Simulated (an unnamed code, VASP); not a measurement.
## Two plane-wave programs on Al2O3

The input INCAR:

```
SYSTEM = Al2O3
ALGO = Normal
EDIFF = 1E-6
ENCUT = 600
GGA = CA
GGA_COMPAT = .False.
ISIF = 2
ISMEAR = 0
LASPH = .True.
LCHARG = .False.
LREAL = .False.
LWAVE = .False.
NBANDS = 49
NELM = 120
PREC = Accurate
SIGMA = 0.05
```

KPOINTS

```
k-points
0
Gamma
  9 9 2
  0 0 0
```

File POSCAR:

```
Al2O3
1.0
   -1.4941055289     -2.5878666879      0.0000000000
    1.4941055289     -2.5878666879      0.0000000000
    0.0000000000     -3.8818000319     17.1539228144
Al O
6 9
Direct
    0.5817840326      0.5817840326      0.5576212899
   -0.3348826341     -0.3348826341      0.8909546232
    0.4984506993      0.4984506993      0.2242879565
    0.9570561704      0.9570561704      0.0572584395
    0.0403895037      0.0403895037      0.3905917728
    0.1237228371      0.1237228371      0.7239251061
    0.4581538150      0.4581538150      0.7224615800
    0.2914871484      0.2914871484      0.0557949133
    0.3748204817      0.3748204817      0.3891282466
    0.8736315907      0.8736315907      0.1684912124
   -0.0430350759     -0.0430350759      0.5018245457
    0.0402982574      0.0402982574      0.8351578790
    0.2918751563      0.2918751563      0.9441664583
    0.1252084896      0.1252084896      0.2774997916
    0.2085418229      0.2085418229      0.6108331250
```

Input for the unnamed code:

```yaml
crystal:
  lattice:
    - [-1.4941055289, -2.5878666879, 0.0]
    - [1.4941055289, -2.5878666879, 0.0]
    - [0.0, -3.8818000319, 17.1539228144]
  atoms:
    - { symbol: Al, position: [0.5817840326, 0.5817840326, 0.5576212899] }
    - { symbol: Al, position: [-0.3348826341, -0.3348826341, 0.8909546232] }
    - { symbol: Al, position: [0.4984506993, 0.4984506993, 0.2242879565] }
    - { symbol: Al, position: [0.9570561704, 0.9570561704, 0.0572584395] }
    - { symbol: Al, position: [0.0403895037, 0.0403895037, 0.3905917728] }
    - { symbol: Al, position: [0.1237228371, 0.1237228371, 0.7239251061] }
    - { symbol: O, position: [0.458153815, 0.458153815, 0.72246158] }
    - { symbol: O, position: [0.2914871484, 0.2914871484, 0.0557949133] }
    - { symbol: O, position: [0.3748204817, 0.3748204817, 0.3891282466] }
    - { symbol: O, position: [0.8736315907, 0.8736315907, 0.1684912124] }
    - { symbol: O, position: [-0.0430350759, -0.0430350759, 0.5018245457] }
    - { symbol: O, position: [0.0402982574, 0.0402982574, 0.835157879] }
    - { symbol: O, position: [0.2918751563, 0.2918751563, 0.9441664583] }
    - { symbol: O, position: [0.1252084896, 0.1252084896, 0.2774997916] }
    - { symbol: O, position: [0.2085418229, 0.2085418229, 0.610833125] }
basis:
  ecutwfc: 420
kpoints:
  mp_grid: { grid: [9, 9, 2] }
hamiltonian:
  xc: lda
scf:
  occupations: { method: gaussian, width: 0.05 }
output:
  forces: true
  stress: true
  eigenvalues: true
```

Alike in both runs: task single point; functional LDA; k mesh 9 × 9 × 2; occupations gaussian, width 0.05 eV; no spin polarisation.

|  | VASP | unnamed code |
| --- | --- | --- |
| version | VASP 6.6.1 | unnamed code |
| potentials or method | VASP PAW LDA potentials, release 64 (Al, O) | scalar-relativistic, plane waves, PAW |
| plane-wave cutoff (eV) | 600 | 420 |
| valence electrons in the cell | 72 | 72 |

|  | VASP | unnamed code | unnamed code less VASP |
| --- | --- | --- | --- |
| gap on the k mesh at the Fermi level (eV) | 2.22 | 2.22 | +0.004 |
| least direct gap on the mesh (eV) | 2.27 | 2.27 | +0.002 |
| pressure (GPa) | 3.3 | 2.6 | -0.63 |
| traceless stress, the component that is largest in VASP (GPa) | 11.30 | 11.73 | +0.435 |
| rms of the force components (eV/Å) | 1.113 | 1.113 | +0.0001 |

LDA's correlation is that of Perdew and Zunger in VASP and of Perdew and Wang (1992) in the unnamed code. Atom by atom the forces differ by 0.006 eV/Å (rms over components).

Time and hardware:

|  | unnamed code | VASP |
| --- | --- | --- |
| wall time | 18 s | not given |
| run on | 2 threads | 1 core |
| processor | Arm Neoverse V1 | virtual AMD Turin |
| launch command | `dft run input.yaml --threads 2 --pin off --max-ram 5120MiB --backend cpu --events-out ev --progress --plain --runs-dir out` | `mpirun -np 1 vasp_std > vasp.out` |

Each time is that of a single run on a host shared with other jobs, which can slow it. A time includes anything else that the run computed. The unnamed code was a development build. These times show the scale of the cost.
